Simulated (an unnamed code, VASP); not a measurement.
**One calculation of ZrAl5N6, two programs**

Contents of INCAR:

```
PREC = Accurate
ENCUT = 600
EDIFF = 1E-6
ISMEAR = 0
SIGMA = 0.1
LREAL = False
LASPH = True
NELM = 80
ALGO = Normal
ISIF = 3
LWAVE = False
LCHARG = False
GGA = PE
IBRION = 2
NSW = 90
EDIFFG = -0.04
```

File KPOINTS:

```
Automatic mesh
0
Gamma
  6 6 1
```

File POSCAR:

```
ZrAl5N6
1.0
    3.2716606100      0.0000000000      0.0000000000
   -1.6358303000      2.8333412000      0.0000000000
    0.0000000000      0.0000000000     16.9067375900
Zr Al N
1 5 6
Direct
    0.6666666700      0.3333333300      0.5000000000
    0.3333333300      0.6666666700      0.6666666700
    0.3333333300      0.6666666700      0.0000000000
    0.3333333300      0.6666666700      0.3333333300
    0.6666666700      0.3333333300      0.8333333300
    0.6666666700      0.3333333300      0.1666666700
    0.0000000000      0.0000000000      0.5833333300
    0.0000000000      0.0000000000      0.9166666700
    0.0000000000      0.0000000000      0.2500000000
    0.0000000000      0.0000000000      0.7500000000
    0.0000000000      0.0000000000      0.0833333300
    0.0000000000      0.0000000000      0.4166666700
```

Input for the unnamed code:

```yaml
crystal:
  lattice:
    - [3.27166061, 0.0, 0.0]
    - [-1.6358303, 2.8333412, 0.0]
    - [0.0, 0.0, 16.90673759]
  atoms:
    - { symbol: Zr, position: [0.66666667, 0.33333333, 0.5] }
    - { symbol: Al, position: [0.33333333, 0.66666667, 0.66666667] }
    - { symbol: Al, position: [0.33333333, 0.66666667, 0.0] }
    - { symbol: Al, position: [0.33333333, 0.66666667, 0.33333333] }
    - { symbol: Al, position: [0.66666667, 0.33333333, 0.83333333] }
    - { symbol: Al, position: [0.66666667, 0.33333333, 0.16666667] }
    - { symbol: "N", position: [0.0, 0.0, 0.58333333] }
    - { symbol: "N", position: [0.0, 0.0, 0.91666667] }
    - { symbol: "N", position: [0.0, 0.0, 0.25] }
    - { symbol: "N", position: [0.0, 0.0, 0.75] }
    - { symbol: "N", position: [0.0, 0.0, 0.08333333] }
    - { symbol: "N", position: [0.0, 0.0, 0.41666667] }
basis:
  ecutwfc: 420
kpoints:
  mp_grid: { grid: [6, 6, 1] }
hamiltonian:
  xc: pbe
scf:
  occupations: { method: gaussian, width: 0.1 }
  lower_state_search: "off"
output:
  forces: true
  stress: true
  eigenvalues: true
relax:
  adjacent_minimum: "off"
  f_tol: 0.04
  max_steps: 70
  cell: { stress_tol: 0.4 }
```

Alike in both runs: task relaxation of cell and atoms; functional PBE; k mesh 6 × 6 × 1; occupations gaussian, width 0.1 eV; no spin polarisation.

```csv
,VASP,unnamed code
version,VASP 6.6.1,unnamed code
potentials or method,"VASP PAW PBE potentials, release 64 (Zr_sv, Al, N)","scalar-relativistic, plane waves, PAW"
plane-wave cutoff (eV),600,420
valence electrons in the cell,57,57
```

The unnamed code gave:

* gap on the k mesh at the Fermi level, each at its own relaxed structure (eV): none
* relaxed volume (Å³/atom): 9.54
* relaxed length of the cell vector where the two differ most in proportion (Å): 2.915

Question: Estimate VASP's values.

Answer: gap on the k mesh at the Fermi level, each at its own relaxed structure (eV): none; relaxed volume (Å³/atom): 9.53; relaxed length of the cell vector where the two differ most in proportion (Å): 2.914.

A gap of «none» marks a metal or a gap that the smearing closes.

The k mesh is coarse, so the values compare programs but aren't converged. Noted on VASP's run: the volume moved by over 15 %.

Cost of the runs:

|  | unnamed code | VASP |
| --- | --- | --- |
| wall time | 76 s | not given |
| run on | 1 thread | 1 core |
| processor | Intel Xeon at 2.5 GHz (Skylake/Cascade Lake) | Intel Xeon Platinum 8259CL (Skylake/Cascade Lake) |
| launch command | `dft run input.yaml --threads 1 --pin off --max-ram 2560MiB --backend cpu --events-out ev --progress --plain --runs-dir out` | `mpirun -np 1 vasp_std > vasp.out` |

Each time is that of a single run on a shared host, so it is rough. The unnamed code's time covers its whole relaxation, of 9 steps. The unnamed code was a development build. These times show the scale of the cost.
